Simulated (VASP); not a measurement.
# Al5As (P4/mmm) in VASP: single point with PBE

Aim: the single point of Al5As with PBE.

Program: VASP 6.6.1. These are calculated values, not measurements. Logs are shortened: lines on timing, memory, paths and dates and some standing lists are left out, and cuts for length are marked.

## 1. The cell of the first run

The structure is tetragonal, space group P4/mmm (No. 123). Conventional cell: a = 7.737 Å, b = 7.737 Å, c = 2.660 Å, α = 90.00°, β = 90.00°, γ = 90.00°. Al (site symmetry m2m) has 1 As at 2.56 Å and 3 Al at 2.62 to 2.66 Å within 3.4 Å. Within 3.5 Å of Al (site symmetry 4/mmm) lie 2 Al at 2.66 Å. As (site symmetry 4/mmm) has 4 Al at 2.56 Å and 2 As at 2.66 Å within 3.4 Å.

## 2. Single point, PBE

INCAR reads:

```
SYSTEM = Al5As
PREC = Accurate ; ENCUT = 500
EDIFF = 1E-6 ; ISMEAR = 0
SIGMA = 0.1 ; LREAL = .FALSE.
LASPH = .TRUE. ; NELM = 120
ALGO = Normal ; ISIF = 2
LWAVE = .FALSE. ; LCHARG = .FALSE.
GGA = PE ; NBANDS = 19
GGA_COMPAT = .FALSE.
```

KPOINTS reads:

```
regular mesh
0
G
  6 6 14
  0 0 0
```

POSCAR reads:

```
Al5As
1.0
    7.7373416262      0.0000000000      0.0000000000
    0.0000000000      7.7373416262      0.0000000000
    0.0000000000      0.0000000000      2.6602605662
Al As
5 1
Direct
    0.1695667815      0.5000000000      0.0000000000
    0.8304332185      0.5000000000      0.0000000000
    0.5000000000      0.1695667815      0.0000000000
    0.5000000000      0.8304332185      0.0000000000
    0.0000000000      0.0000000000      0.5000000000
    0.5000000000      0.5000000000      0.0000000000
```

Potentials or basis: VASP PAW PBE potentials, release 64 (Al, As).

Started as:

```console
cat potpaw_PBE.64/Al/POTCAR potpaw_PBE.64/As/POTCAR > POTCAR
mpirun -np 1 vasp_std > vasp.out
```

OUTCAR:

```text
SYSTEM = Al5As
   PREC = Accurate
   ENCUT = 500
   EDIFF = 1E-6
   ISMEAR = 0
   LREAL = .FALSE.
   LASPH = .TRUE.
   NELM = 120
   ISIF = 2
   GGA = PE

 ion  position               nearest neighbor table
   1  0.170  0.500  0.000-   6 2.56   2 2.62
   2  0.830  0.500  0.000-   6 2.56   1 2.62
   3  0.500  0.170  0.000-   6 2.56   4 2.62
   4  0.500  0.830  0.000-   6 2.56   3 2.62
   5  0.000  0.000  0.500-
   6  0.500  0.500  0.000-   1 2.56   2 2.56   3 2.56   4 2.56

  LATTYP: Found a simple tetragonal cell.
 ALAT       =     7.7373416262
 C/A-ratio  =     0.3438210040

  Lattice vectors:

 A1 = (   7.7373416262,   0.0000000000,   0.0000000000)
 A2 = (   0.0000000000,   7.7373416262,   0.0000000000)
 A3 = (   0.0000000000,   0.0000000000,   2.6602605662)

Analysis of symmetry for initial positions (statically):
=====================================================================
 Subroutine PRICEL returns:
 Original cell was already a primitive cell.

 Routine SETGRP: Setting up the symmetry group for a
 simple tetragonal supercell.

 Subroutine GETGRP returns: Found 16 space group operations
 (whereof 16 operations were pure point group operations)
 out of a pool of 16 trial point group operations.

The static configuration has the point symmetry D_4h.

Analysis of symmetry for dynamics (positions and initial velocities):
=====================================================================
 Subroutine PRICEL returns:
 Original cell was already a primitive cell.

 Routine SETGRP: Setting up the symmetry group for a
 simple tetragonal supercell.

 Subroutine GETGRP returns: Found 16 space group operations
 (whereof 16 operations were pure point group operations)
 out of a pool of 16 trial point group operations.

The dynamic configuration has the point symmetry D_4h.

 Subroutine INISYM returns: Found 16 space group operations
 (whereof 16 operations are pure point group operations),
 and found     1 'primitive' translations

----------------------------------------------------------------------------------------

                                     Primitive cell

  volume of cell :     159.2604

  direct lattice vectors                    reciprocal lattice vectors
     7.737341626  0.000000000  0.000000000     0.129243356  0.000000000  0.000000000
     0.000000000  7.737341626  0.000000000     0.000000000  0.129243356  0.000000000
     0.000000000  0.000000000  2.660260566     0.000000000  0.000000000  0.375903027

  length of vectors
     7.737341626  7.737341626  2.660260566     0.129243356  0.129243356  0.375903027

  position of ions in fractional coordinates (direct lattice)
     0.169566782  0.500000000  0.000000000
     0.830433218  0.500000000  0.000000000
     0.500000000  0.169566782  0.000000000
     0.500000000  0.830433218  0.000000000
     0.000000000  0.000000000  0.500000000
     0.500000000  0.500000000  0.000000000

  ion indices of the primitive-cell ions
   primitive index   ion index
                 1           1
                 2           2
                 3           3
                 4           4
                 5           5
                 6           6

----------------------------------------------------------------------------------------

 KPOINTS: regular mesh

Automatic generation of k-mesh.
 Grid dimensions read from file:
 generate k-points for:    6    6   14

 Generating k-lattice:

  Cartesian coordinates                     Fractional coordinates (reciprocal lattice)
     0.021540559  0.000000000  0.000000000     0.166666667  0.000000000  0.000000000
     0.000000000  0.021540559  0.000000000     0.000000000  0.166666667  0.000000000
     0.000000000  0.000000000  0.026850216     0.000000000  0.000000000  0.071428571

  Length of vectors
     0.021540559  0.021540559  0.026850216

  Shift w.r.t. Gamma in fractional coordinates (k-lattice)
     0.000000000  0.000000000  0.000000000

 Subroutine IBZKPT returns following result:
 ===========================================

 Found     80 irreducible k-points:

 Following reciprocal coordinates:
            Coordinates               Weight
  0.000000  0.000000  0.000000      1.000000
  0.166667  0.000000  0.000000      4.000000
  0.333333  0.000000  0.000000      4.000000
  0.500000  0.000000  0.000000      2.000000
  0.166667  0.166667  0.000000      4.000000
  0.333333  0.166667  0.000000      8.000000
[... 16 lines left out ...]
  0.333333  0.000000  0.142857      8.000000
  0.500000  0.000000  0.142857      4.000000
 [... further k-points ...]
   k-points           NKPTS =     80   k-points in BZ     NKDIM =     80   number of bands    NBANDS=     19
   number of dos      NEDOS =    301   number of ions     NIONS =      6
   total plane-waves  NPLWV =  62720
   dimension x,y,z NGX =    56 NGY =   56 NGZ =   20
   dimension x,y,z NGXF=   112 NGYF=  112 NGZF=   40
   ions per type =               5   1
   NGX,Y,Z   is equivalent  to a cutoff of  12.03, 12.03, 12.50 a.u.
   NGXF,Y,Z  is equivalent  to a cutoff of  24.06, 24.06, 25.00 a.u.
 SYSTEM =  Al5As
   PREC   = accura    normal or accurate (medium, high low for compatibility)
   ISTART =      0    job   : 0-new  1-cont  2-samecut
   ICHARG =      2    charge: 1-file 2-atom 10-const
   ISPIN  =      1    spin polarized calculation?
   LNONCOLLINEAR =      F non collinear calculations
   LSORBIT =      F    spin-orbit coupling
   LASPH  =      T    aspherical Exc in radial PAW
   ENCUT  =  500.0 eV  36.75 Ry    6.06 a.u.  14.11 14.11  4.85*2*pi/ulx,y,z
   NELM   =    120;   NELMIN=  2; NELMDL= -5     # of ELM steps
   EDIFF  = 0.1E-05   stopping-criterion for ELM
   LREAL  =      F    real-space projection
[... 7 lines left out ...]
   TEBEG  =    0.0;   TEEND  =   0.0 temperature during run
   PSTRESS=    0.0 pullay stress
   NELECT =      20.0000    total number of electrons
   NUPDOWN=      -1.0000    fix difference up-down
   EMIN   =  10.00;   EMAX   =-10.00  energy-range for DOS
   EFERMI =   0.00;   METHOD = LEGACY
   ISMEAR =     0;   SIGMA  =   0.10  broadening in eV -4-tet -1-fermi 0-gaus
   EFERMI_NEDOS =   21; number of points for ismear=-14 and -15
   IALGO  =     38    algorithm
   IMIX   =      4    mixing-type and parameters
     AMIX     =   0.40;   BMIX     =  1.00
     AMIX_MAG =   1.60;   BMIX_MAG =  1.00
  volume/ion in A,a.u.               =      26.54       179.12
  Fermi-wavevector in a.u.,A,eV,Ry     =   0.819814  1.549225  9.144418  0.672096
  Thomas-Fermi vector in A             =   1.930686
   LORBIT       =      0    0 simple, 1 ext, 2 COOP (PROOUT), +10 PAW based schemes
   GGA     = PE    functional components
   LHFCALC =     F    Hartree Fock is set to
   AEXX    =    0.0000 exact exchange contribution
   IVDW    =     0    specifies the selected vdW correction
   LEPSILON=     F    determine dielectric tensor
   LRPA    =     F    only Hartree local field effects (RPA)
 non-spin polarized calculation
 Gauss-broadening in eV      SIGMA  =   0.10
  energy-cutoff  :      500.00
  volume of cell :      159.26
 maximum number of plane-waves:      4088
   NGX = 29   NGY = 29   NGZ =  9

 number of electron      19.9999999 magnetization

 Free energy of the ion-electron system (eV)
  ---------------------------------------------------
  ext. energy  EPLUGINS =         0.00000000
  ---------------------------------------------------
  free energy    TOTEN  =       -19.47217449 eV

  energy without entropy =      -19.44573201  energy(sigma->0) =      -19.45895325

 E-fermi :   3.5975     XC(G=0):  -8.4025

 val. band max:        3.5973168068   @ k =   0.3333   0.0000   0.2143
 cond. band min:       3.6045995199   @ k =   0.1667   0.1667   0.4286
 fundamental gap:      0.0072827131
 Fermi energy:         3.5975119829

 k-point     1 :       0.0000    0.0000    0.0000
  band No.  band energies     occupation
      1      -9.6689      2.00000
      2      -3.6021      2.00000
      3      -3.2878      2.00000
      4      -3.2878      2.00000
      5      -3.2740      2.00000
      6      -1.9616      2.00000
[... 11 lines left out ...]
     18       9.2090      0.00000
     19       9.5940      0.00000

 k-point     2 :       0.1667    0.0000    0.0000
  band No.  band energies     occupation
      1      -9.6666      2.00000
      2      -3.9105      2.00000
      3      -3.4126      2.00000
      4      -3.2841      2.00000
      5      -2.6629      2.00000
      6      -2.0025      2.00000
[... 11 lines left out ...]
     18       9.0955      0.00000
     19       9.3354      0.00000

 k-point     3 :       0.3333    0.0000    0.0000
  band No.  band energies     occupation
      1      -9.6622      2.00000
      2      -4.2185      2.00000
      3      -3.3606      2.00000
      4      -3.2768      2.00000
      5      -2.3055      2.00000
      6      -1.6401      2.00000
[... 11 lines left out ...]
     18       9.5961      0.00000
     19       9.7545      0.00000

 k-point     4 :       0.5000    0.0000    0.0000
  band No.  band energies     occupation
      1      -9.6600      2.00000
      2      -4.3258      2.00000
      3      -3.3269      2.00000
      4      -3.2732      2.00000
      5      -2.3431      2.00000
      6      -0.7761      2.00000
[... 407 lines left out ...]
     18       8.7636      0.00000
     19       9.4224      0.00000

 k-point    23 :       0.3333    0.0000    0.1429
  band No.  band energies     occupation
      1      -9.2644      2.00000
      2      -3.8008      2.00000
      3      -2.9417      2.00000
      4      -2.8720      2.00000
      5      -1.8871      2.00000
      6      -1.2369      2.00000
[... 11 lines left out ...]
     18       8.6472      0.00000
     19       9.9949      0.00000

 k-point    24 :       0.5000    0.0000    0.1429
  band No.  band energies     occupation
      1      -9.2622      2.00000
      2      -3.9076      2.00000
      3      -2.9083      2.00000
      4      -2.8684      2.00000
      5      -1.9225      2.00000
      6      -0.3974      2.00000
[... 11 lines left out ...]
     18       8.5709      0.00000
     19       9.3615      0.00000

 [... further k-points ...]

------------------------ aborting loop because EDIFF is reached ----------------------------------------

  FORCE on cell =-STRESS in cart. coord.  units (eV):
  Direction    XX          YY          ZZ          XY          YZ          ZX
  --------------------------------------------------------------------------------------
  -------------------------------------------------------------------------------------
  Total        0.0552836      0.0552836      0.0520269      0.0000000      0.0000000      0.0000000
  in kB        0.5561596      0.5561596      0.5233964      0.0000000      0.0000000      0.0000000
  external PRESSURE =       0.5452385 kB  Pullay stress =       0.0000000 kB

 VOLUME and BASIS-vectors are now :
 -----------------------------------------------------------------------------
  energy-cutoff  :      500.00
  volume of cell :      159.26
      direct lattice vectors                 reciprocal lattice vectors
     7.737341626  0.000000000  0.000000000     0.129243356  0.000000000  0.000000000
     0.000000000  7.737341626  0.000000000     0.000000000  0.129243356  0.000000000
     0.000000000  0.000000000  2.660260566     0.000000000  0.000000000  0.375903027

 POSITION                                       TOTAL-FORCE (eV/Angst)
 -----------------------------------------------------------------------------------
      1.31200      3.86867      0.00000        -0.006670     -0.000000     -0.000000
      6.42535      3.86867      0.00000         0.006670     -0.000000      0.000000
      3.86867      1.31200      0.00000         0.000000     -0.006670      0.000000
      3.86867      6.42535      0.00000        -0.000000      0.006670     -0.000000
      0.00000      0.00000      1.33013        -0.000000     -0.000000     -0.000000
      3.86867      3.86867      0.00000        -0.000000     -0.000000     -0.000000
 -----------------------------------------------------------------------------------
    total drift:                               -0.000000     -0.000000     -0.000000

  FREE ENERGIE OF THE ION-ELECTRON SYSTEM (eV)
  ---------------------------------------------------
  free  energy   TOTEN  =       -19.4721744950 eV

  energy  without entropy=      -19.4457320077  energy(sigma->0) =      -19.45895325
```

Wall time 2.2 min (1 thread of Intel Xeon (Emerald Rapids), shared host); peak memory 0.37 GiB.

What came out:

```
Free energy            : -19.4722 eV
Pressure               : 0.1 GPa
Largest force          : 0.007 eV/Å
Band gap on the k mesh : zero (bands 10 and 11 overlap by 1.57 eV)
```

Forces on the atoms (eV/Å):
```
Al  -0.007  0.000  0.000
Al   0.007  0.000  0.000
Al   0.000 -0.007  0.000
Al   0.000  0.007  0.000
Al   0.000  0.000  0.000
As   0.000  0.000  0.000
```
